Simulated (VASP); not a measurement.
# CsVBr3 (P6_3/mmc) in VASP: a series of runs, part 2 of 2

VASP 6.6.1. The steps go on from the part before.

## (3) Single point, LDA+U, collinear spin, antiferromagnetic start

Contents of INCAR:

```
SYSTEM = CsVBr3
  PREC = Accurate
  ENCUT = 520
  EDIFF = 1E-7
  ISMEAR = 0
  SIGMA = 0.05
  LREAL = .False.
  LASPH = .True.
  NELM = 150
  ALGO = Normal
  ISIF = 2
  LWAVE = .False.
  LCHARG = .False.
  ISPIN = 2
  MAGMOM = 0 0 3 -3 0 0 0 0 0 0
  LORBIT = 11
  LMAXMIX = 4
  LDAU = .True.
  LDAUTYPE = 2
  LDAUL = -1 2 -1
  LDAUU = 0 4 0
  LDAUJ = 0 0 0
  LDAUPRINT = 1
  NBANDS = 58
```

Contents of KPOINTS:

```
regular mesh
0
Gamma
  3 3 3
  0 0 0
```

Contents of POSCAR:

```
CsVBr3
1.0
    7.5699989100      0.0000000000      0.0000000000
   -3.7849994500      6.5558113600      0.0000000000
    0.0000000000      0.0000000000      6.3199999200
Cs V Br
2 2 6
Direct
    0.3333333333      0.6666666667      0.7500000000
    0.6666666667      0.3333333333      0.2500000000
    0.0000000000      0.0000000000      0.0000000000
    0.0000000000      0.0000000000      0.5000000000
    0.1600000000      0.3200000000      0.2500000000
    0.8400000000      0.1600000000      0.7500000000
    0.6800000000      0.8400000000      0.2500000000
    0.8400000000      0.6800000000      0.7500000000
    0.1600000000      0.8400000000      0.2500000000
    0.3200000000      0.1600000000      0.7500000000
```

Potentials or basis: VASP PAW LDA potentials, release 64 (Cs_sv, V_sv, Br).

On the command line:

```
> cat potpaw_LDA.64/Cs_sv/POTCAR potpaw_LDA.64/V_sv/POTCAR potpaw_LDA.64/Br/POTCAR > POTCAR
> mpirun -np 1 vasp_std > vasp.out
```

OUTCAR:

```text
SYSTEM = CsVBr3
   PREC = Accurate
   ENCUT = 520
   EDIFF = 1E-7
   ISMEAR = 0
   LREAL = .False.
   LASPH = .True.
   NELM = 150
   ISIF = 2
   ISPIN = 2
   LORBIT = 11

 ion  position               nearest neighbor table
   1  0.333  0.667  0.750-
   2  0.667  0.333  0.250-
   3  0.000  0.000  0.000-   6 2.63   9 2.63   8 2.63   5 2.63   7 2.63  10 2.63
   4  0.000  0.000  0.500-   6 2.63   9 2.63   8 2.63   5 2.63   7 2.63  10 2.63
   5  0.160  0.320  0.250-   3 2.63   4 2.63
   6  0.840  0.160  0.750-   3 2.63   4 2.63
   7  0.680  0.840  0.250-   3 2.63   4 2.63
   8  0.840  0.680  0.750-   3 2.63   4 2.63
   9  0.160  0.840  0.250-   3 2.63   4 2.63
  10  0.320  0.160  0.750-   3 2.63   4 2.63

  LATTYP: Found a hexagonal cell.
 ALAT       =     7.5699989100
 C/A-ratio  =     0.8348746143

  Lattice vectors:

 A1 = (   7.5699989100,   0.0000000000,   0.0000000000)
 A2 = (  -3.7849994500,   6.5558113600,   0.0000000000)
 A3 = (   0.0000000000,   0.0000000000,   6.3199999200)

Analysis of symmetry for initial positions (statically):
=====================================================================
 Subroutine PRICEL returns:
 Original cell was already a primitive cell.

 Routine SETGRP: Setting up the symmetry group for a
 hexagonal supercell.

 Subroutine GETGRP returns: Found 24 space group operations
 (whereof 12 operations were pure point group operations)
 out of a pool of 24 trial point group operations.

The static configuration has the point symmetry D_3d.
 The point group associated with its full space group is D_6h.

Analysis of symmetry for dynamics (positions and initial velocities):
=====================================================================
 Subroutine PRICEL returns:
 Original cell was already a primitive cell.

 Routine SETGRP: Setting up the symmetry group for a
 hexagonal supercell.

 Subroutine GETGRP returns: Found 24 space group operations
 (whereof 12 operations were pure point group operations)
 out of a pool of 24 trial point group operations.

The dynamic configuration has the point symmetry D_3d.
 The point group associated with its full space group is D_6h.

Analysis of structural, dynamic, and magnetic symmetry:
=====================================================================
 Subroutine PRICEL returns:
 Original cell was already a primitive cell.

 Routine SETGRP: Setting up the symmetry group for a
 hexagonal supercell.

 Subroutine GETGRP returns: Found 24 space group operations
[... 202 lines left out ...]
  o =  0.0299  v =  0.0000 -0.0000 -1.0000 -0.0000  0.0000  0.0000  0.0000  0.0000  0.0000  0.0000      0.0000  0.0000  0.0000  0.0000  0.0000  0.0000  0.0000  0.0000  0.0000  0.0000
  o =  0.0855  v =  0.2858 -0.7129 -0.0000  0.4267 -0.4775  0.0000  0.0000  0.0000  0.0000  0.0000      0.0000  0.0000  0.0000  0.0000  0.0000  0.0000  0.0000  0.0000  0.0000  0.0000
  o =  0.0855  v = -0.4775 -0.4267  0.0000 -0.7129 -0.2858  0.0000  0.0000  0.0000  0.0000  0.0000      0.0000  0.0000  0.0000  0.0000  0.0000  0.0000  0.0000  0.0000  0.0000  0.0000
  o =  0.1256  v =  0.0000  0.0000  0.0000  0.0000  0.0000  0.2985 -0.6982  0.0000  0.4179 -0.4988      0.0000  0.0000  0.0000  0.0000  0.0000  0.0000  0.0000  0.0000  0.0000  0.0000
  o =  0.1256  v =  0.0000  0.0000  0.0000  0.0000  0.0000 -0.4988 -0.4179 -0.0000 -0.6982 -0.2985      0.0000  0.0000  0.0000  0.0000  0.0000  0.0000  0.0000  0.0000  0.0000  0.0000
  o =  0.8485  v =  0.0000  0.0000  0.0000  0.0000  0.0000 -0.0000  0.0000 -1.0000  0.0000 -0.0000      0.0000  0.0000  0.0000  0.0000  0.0000  0.0000  0.0000  0.0000  0.0000  0.0000
  o =  0.8811  v =  0.0000  0.0000  0.0000  0.0000  0.0000  0.4179  0.4988 -0.0000 -0.2985 -0.6982      0.0000  0.0000  0.0000  0.0000  0.0000  0.0000  0.0000  0.0000  0.0000  0.0000
  o =  0.8811  v =  0.0000  0.0000  0.0000  0.0000  0.0000  0.6982 -0.2985 -0.0000 -0.4988  0.4179      0.0000  0.0000  0.0000  0.0000  0.0000  0.0000  0.0000  0.0000  0.0000  0.0000

 number of electron      85.9999993 magnetization      -0.0000000

 Free energy of the ion-electron system (eV)
  ---------------------------------------------------
  ext. energy  EPLUGINS =         0.00000000
  ---------------------------------------------------
  free energy    TOTEN  =       -43.01827951 eV

  energy without entropy =      -43.01827951  energy(sigma->0) =      -43.01827951

 E-fermi :   1.7754     XC(G=0):  -8.8680

 val. band max:        1.5025051287   @ k =   0.3333   0.3333   0.3333
 cond. band min:       4.8434576843   @ k =   0.3333   0.0000   0.3333
 fundamental gap:      3.3409525556
 Fermi energy:         1.7754392563

 spin component 1

 k-point     1 :       0.0000    0.0000    0.0000
  band No.  band energies     occupation
      1     -61.4365      1.00000
      2     -59.0272      1.00000
      3     -35.7641      1.00000
      4     -35.7224      1.00000
      5     -35.7224      1.00000
      6     -33.4324      1.00000
[... 337 lines left out ...]
     54       7.4077      0.00000
     55       7.7047      0.00000
 Fermi energy:         1.7754392563

 spin component 2

 k-point     1 :       0.0000    0.0000    0.0000
  band No.  band energies     occupation
      1     -61.4365      1.00000
      2     -59.0272      1.00000
      3     -35.7641      1.00000
      4     -35.7224      1.00000
      5     -35.7224      1.00000
      6     -33.4324      1.00000
[... 337 lines left out ...]
     54       7.4077      0.00000
     55       7.7047      0.00000
 [bands above 55 left out]

------------------------ aborting loop because EDIFF is reached ----------------------------------------

  FORCE on cell =-STRESS in cart. coord.  units (eV):
  Direction    XX          YY          ZZ          XY          YZ          ZX
  --------------------------------------------------------------------------------------
  -------------------------------------------------------------------------------------
  Total       -2.2836266     -2.2836266     -2.1507218     -0.0000000      0.0000000      0.0000000
  in kB      -11.6653115    -11.6653114    -10.9864021     -0.0000000      0.0000000      0.0000000
  external PRESSURE =     -11.4390083 kB  Pullay stress =       0.0000000 kB

 VOLUME and BASIS-vectors are now :
 -----------------------------------------------------------------------------
  energy-cutoff  :      520.00
  volume of cell :      313.65
      direct lattice vectors                 reciprocal lattice vectors
     7.569998910  0.000000000  0.000000000     0.132100415  0.076268210  0.000000000
    -3.784999450  6.555811360  0.000000000     0.000000000  0.152536421  0.000000000
     0.000000000  0.000000000  6.319999920     0.000000000  0.000000000  0.158227850

 POSITION                                       TOTAL-FORCE (eV/Angst)
 -----------------------------------------------------------------------------------
      0.00000      4.37054      4.74000        -0.000000      0.000000      0.000000
      3.78500      2.18527      1.58000         0.000000      0.000000     -0.000000
      0.00000      0.00000      0.00000         0.000000      0.000000      0.000000
      0.00000      0.00000      3.16000         0.000000      0.000000      0.000000
      0.00000      2.09786      1.58000         0.000000      0.062307     -0.000000
      5.75320      1.04893      4.74000        -0.053959      0.031153      0.000000
      1.96820      5.50688      1.58000        -0.053959     -0.031153      0.000000
      3.78500      4.45795      4.74000        -0.000000     -0.062307      0.000000
     -1.96820      5.50688      1.58000         0.053959     -0.031153     -0.000000
      1.81680      1.04893      4.74000         0.053959      0.031153     -0.000000
 -----------------------------------------------------------------------------------
    total drift:                               -0.000000      0.000000      0.000000

  FREE ENERGIE OF THE ION-ELECTRON SYSTEM (eV)
  ---------------------------------------------------
  free  energy   TOTEN  =       -43.0182795086 eV

  energy  without entropy=      -43.0182795086  energy(sigma->0) =      -43.01827951

 total charge

# of ion       s       p       d       tot
------------------------------------------
    1        1.826   4.682   0.025   6.533
    2        1.826   4.682   0.025   6.533
    3        2.167   6.114   3.073  11.353
    4        2.167   6.114   3.073  11.353
    5        1.606   3.276   0.015   4.896
    6        1.606   3.276   0.015   4.896
    7        1.606   3.276   0.015   4.896
    8        1.606   3.276   0.015   4.896
    9        1.606   3.276   0.015   4.896
   10        1.606   3.276   0.015   4.896
--------------------------------------------------
tot         17.621  41.244   6.284  65.148

 magnetization (x)

# of ion       s       p       d       tot
------------------------------------------
    1        0.000   0.000   0.000   0.000
    2        0.000   0.000   0.000   0.000
    3        0.017   0.014   2.618   2.649
    4       -0.017  -0.014  -2.618  -2.649
    5        0.000   0.000   0.000   0.000
    6        0.000   0.000   0.000   0.000
    7        0.000   0.000   0.000   0.000
    8        0.000   0.000   0.000   0.000
    9        0.000   0.000   0.000   0.000
   10        0.000   0.000   0.000   0.000
--------------------------------------------------
tot          0.000   0.000   0.000   0.000
```

Run time: 6.9 min. Hardware: 1 thread of Intel Xeon Platinum 8259CL at 2.50GHz (Skylake/Cascade Lake), shared host; peak memory 0.43 GiB.

What came out:

```yaml
Free_energy: -43.0183 eV
Pressure: -1.1 GPa
Largest_force: 0.062 eV/Å
Band_gap_on_the_k_mesh: 3.34 eV (least direct gap 3.38 eV)
Net_moment: 0.00 μB per cell
Site_moments: Cs +0.00; V +2.65, -2.65; Br +0.00 μB
Valence_electrons_inside_the_program's_atomic_spheres: Cs 6.53; V 11.35; Br 4.90
```

Forces on the atoms (eV/Å):
```
Cs   0.000  0.000  0.000
Cs   0.000  0.000  0.000
V    0.000  0.000  0.000
V    0.000  0.000  0.000
Br   0.000  0.062  0.000
Br  -0.054  0.031  0.000
Br  -0.054 -0.031  0.000
Br   0.000 -0.062  0.000
Br   0.054 -0.031  0.000
Br   0.054  0.031  0.000
```

Levels at points of the mesh, in eV from the valence-band top:
Spin up:
```csv
k point,band 39,band 40,band 41,band 42,band 43,band 44,band 45,band 46,band 47,band 48
"(0.00, 0.00, 0.00)",-1.28,-0.97,-0.45,-0.13,-0.13,3.40,3.44,3.44,4.18,4.18
```
Spin down:
| k point | band 40 | band 41 | band 42 | band 43 | band 44 | band 45 | band 46 | band 47 |
| --- | --- | --- | --- | --- | --- | --- | --- | --- |
| (0.00, 0.00, 0.00) | -0.97 | -0.45 | -0.13 | -0.13 | 3.40 | 3.44 | 3.44 | 4.18 |

Eigenvalues of the final occupation matrices:
```tsv
site	spin	trace	eigenvalues
site 3 d	1	2.86	0.13 0.13 0.85 0.88 0.88
site 3 d	2	0.23	0.02 0.02 0.03 0.09 0.09
site 4 d	1	0.23	0.02 0.02 0.03 0.09 0.09
site 4 d	2	2.86	0.13 0.13 0.85 0.88 0.88
```

Caveat: spin-orbit coupling is left out, which moves the levels of the heavy elements; an odd mesh through Γ misses points on the zone boundary, where band edges can lie.

## (4) Single point, LDA+U, collinear spin, antiferromagnetic start

Contents of INCAR:

```
SYSTEM = CsVBr3
ALGO = Normal
EDIFF = 1E-7
ENCUT = 520
ISIF = 2
ISMEAR = 0
ISPIN = 2
LASPH = .True.
LCHARG = .False.
LDAU = .True.
LDAUJ = 0 0 0
LDAUL = -1 2 -1
LDAUPRINT = 1
LDAUTYPE = 2
LDAUU = 0 4 0
LMAXMIX = 4
LORBIT = 11
LREAL = .False.
LWAVE = .False.
MAGMOM = 0 0 2.8 -2.8 0 0 0 0 0 0
NBANDS = 58
NELM = 150
PREC = Accurate
SIGMA = 0.05
```

Contents of KPOINTS:

```
k-points
0
Gamma
  3 3 3
  0 0 0
```

POSCAR is that of step 3.

Potentials or basis: VASP PAW LDA potentials, release 64 (Cs_sv, V_sv, Br).

On the command line:

```
> cat potpaw_LDA.64/Cs_sv/POTCAR potpaw_LDA.64/V_sv/POTCAR potpaw_LDA.64/Br/POTCAR > POTCAR
> mpirun -np 1 vasp_std > vasp.out
```

OUTCAR:

```text
SYSTEM = CsVBr3
   EDIFF = 1E-7
   ENCUT = 520
   ISIF = 2
   ISMEAR = 0
   ISPIN = 2
   LASPH = .True.
   LORBIT = 11
   LREAL = .False.
   NELM = 150
   PREC = Accurate

 ion  position               nearest neighbor table
   1  0.333  0.667  0.750-
   2  0.667  0.333  0.250-
   3  0.000  0.000  0.000-   6 2.63   9 2.63   8 2.63   5 2.63   7 2.63  10 2.63
   4  0.000  0.000  0.500-   6 2.63   9 2.63   8 2.63   5 2.63   7 2.63  10 2.63
   5  0.160  0.320  0.250-   3 2.63   4 2.63
   6  0.840  0.160  0.750-   3 2.63   4 2.63
   7  0.680  0.840  0.250-   3 2.63   4 2.63
   8  0.840  0.680  0.750-   3 2.63   4 2.63
   9  0.160  0.840  0.250-   3 2.63   4 2.63
  10  0.320  0.160  0.750-   3 2.63   4 2.63

  LATTYP: Found a hexagonal cell.
[... 1007 lines left out ...]
     -1.96820      5.50688      1.58000         0.053963     -0.031156     -0.000000
      1.81680      1.04893      4.74000         0.053963      0.031156      0.000000
 -----------------------------------------------------------------------------------
    total drift:                               -0.000000      0.000000      0.000000

  FREE ENERGIE OF THE ION-ELECTRON SYSTEM (eV)
  ---------------------------------------------------
  free  energy   TOTEN  =       -43.0182795090 eV

  energy  without entropy=      -43.0182795090  energy(sigma->0) =      -43.01827951

 total charge

# of ion       s       p       d       tot
------------------------------------------
    1        1.826   4.682   0.025   6.533
    2        1.826   4.682   0.025   6.533
    3        2.167   6.114   3.073  11.353
    4        2.167   6.114   3.073  11.353
    5        1.606   3.276   0.015   4.896
    6        1.606   3.276   0.015   4.896
    7        1.606   3.276   0.015   4.896
    8        1.606   3.276   0.015   4.896
    9        1.606   3.276   0.015   4.896
   10        1.606   3.276   0.015   4.896
--------------------------------------------------
tot         17.621  41.244   6.284  65.148

 magnetization (x)

# of ion       s       p       d       tot
------------------------------------------
    1        0.000   0.000   0.000   0.000
    2        0.000   0.000   0.000   0.000
    3        0.017   0.014   2.618   2.649
    4       -0.017  -0.014  -2.618  -2.649
    5        0.000   0.000   0.000   0.000
    6        0.000   0.000   0.000   0.000
    7        0.000   0.000   0.000   0.000
    8        0.000   0.000   0.000   0.000
    9        0.000   0.000   0.000   0.000
   10        0.000   0.000   0.000   0.000
--------------------------------------------------
tot          0.000   0.000  -0.000  -0.000
```

OSZICAR:

```text
N       E                     dE             d eps       ncg     rms          rms(c)
DAV:   1     0.780249376462E+03    0.78025E+03   -0.39017E+04  1552   0.132E+03
DAV:   2     0.393777019306E+02   -0.74087E+03   -0.71424E+03  1736   0.310E+02
DAV:   3    -0.390155979294E+02   -0.78393E+02   -0.77839E+02  1688   0.101E+02
DAV:   4    -0.409443820821E+02   -0.19288E+01   -0.19234E+01  1728   0.169E+01
DAV:   5    -0.409721221841E+02   -0.27740E-01   -0.27719E-01  1720   0.217E+00    0.175E+01
DAV:   6    -0.423899919910E+02   -0.14179E+01   -0.27423E+01  1756   0.187E+01    0.113E+01
DAV:   7    -0.428087908858E+02   -0.41880E+00   -0.24535E+00  1776   0.940E+00    0.504E+00
DAV:   8    -0.429841781607E+02   -0.17539E+00   -0.42867E-01  1814   0.340E+00    0.254E+00
DAV:   9    -0.430110160897E+02   -0.26838E-01   -0.74129E-02  1608   0.129E+00    0.933E-01
DAV:  10    -0.430173453368E+02   -0.63292E-02   -0.29715E-02  1800   0.726E-01    0.279E-01
DAV:  11    -0.430180615852E+02   -0.71625E-03   -0.29217E-03  1716   0.213E-01    0.120E-01
DAV:  12    -0.430182587523E+02   -0.19717E-03   -0.30464E-04  1752   0.695E-02    0.662E-02
DAV:  13    -0.430182741173E+02   -0.15365E-04   -0.23030E-05  1694   0.228E-02    0.348E-02
DAV:  14    -0.430182780645E+02   -0.39472E-05   -0.37174E-06  1704   0.838E-03    0.129E-02
DAV:  15    -0.430182793675E+02   -0.13031E-05   -0.83920E-06  1726   0.101E-02    0.333E-03
DAV:  16    -0.430182794848E+02   -0.11725E-06   -0.68761E-07  1624   0.288E-03    0.177E-03
DAV:  17    -0.430182795090E+02   -0.24184E-07   -0.92170E-08  1216   0.150E-03
   1 F= -.43018280E+02 E0= -.43018280E+02  d E =-.485157E-15  mag=     0.0000
```

stdout:

```text
POSCAR found type information on POSCAR CsV Br
 POSCAR found :  3 types and      10 ions
 scaLAPACK will be used
 LDA part: xc-table for (Slater(with rela. corr.)+CA(PZ))
 , standard interpolation
 POSCAR, INCAR and KPOINTS ok, starting setup
 FFT: planning ... GRIDC
 FFT: planning ... GRID_SOFT
 FFT: planning ... GRID
 WAVECAR not read
 entering main loop
```

It took 7.8 min on 1 thread of Intel Xeon 8259CL, shared host; peak memory 0.43 GiB.

What came out:

```yaml
Free_energy: -43.0183 eV
Pressure: -1.1 GPa
Largest_force: 0.062 eV/Å
Band_gap_on_the_k_mesh: 3.34 eV (least direct gap 3.38 eV)
Net_moment: 0.00 μB per cell
Site_moments: Cs +0.00; V +2.65, -2.65; Br +0.00 μB
Valence_electrons_inside_the_program's_atomic_spheres: Cs 6.53; V 11.35; Br 4.90
```

Forces in eV/Å, atoms in the order of the input:
```
Cs   0.000  0.000  0.000
Cs   0.000  0.000  0.000
V    0.000  0.000  0.000
V    0.000  0.000  0.000
Br   0.000  0.062  0.000
Br  -0.054  0.031  0.000
Br  -0.054 -0.031  0.000
Br   0.000 -0.062  0.000
Br   0.054 -0.031  0.000
Br   0.054  0.031  0.000
```

Levels at points of the mesh, in eV from the valence-band top:
Spin up:
```tsv
k point	band 40	band 41	band 42	band 43	band 44	band 45	band 46	band 47
(0.00, 0.00, 0.00)	-0.97	-0.45	-0.13	-0.13	3.40	3.44	3.44	4.18
```
Spin down:
```tsv
k point	band 39	band 40	band 41	band 42	band 43	band 44	band 45	band 46	band 47	band 48
(0.00, 0.00, 0.00)	-1.28	-0.97	-0.45	-0.13	-0.13	3.40	3.44	3.44	4.18	4.18
```

Eigenvalues of the final occupation matrices:
```tsv
site	spin	trace	eigenvalues
site 3 d	1	2.86	0.13 0.13 0.85 0.88 0.88
site 3 d	2	0.23	0.02 0.02 0.03 0.09 0.09
site 4 d	1	0.23	0.02 0.02 0.03 0.09 0.09
site 4 d	2	2.86	0.13 0.13 0.85 0.88 0.88
```

Caveat: spin-orbit coupling is left out, which moves the levels of the heavy elements; an odd mesh through Γ misses points on the zone boundary, where band edges can lie.
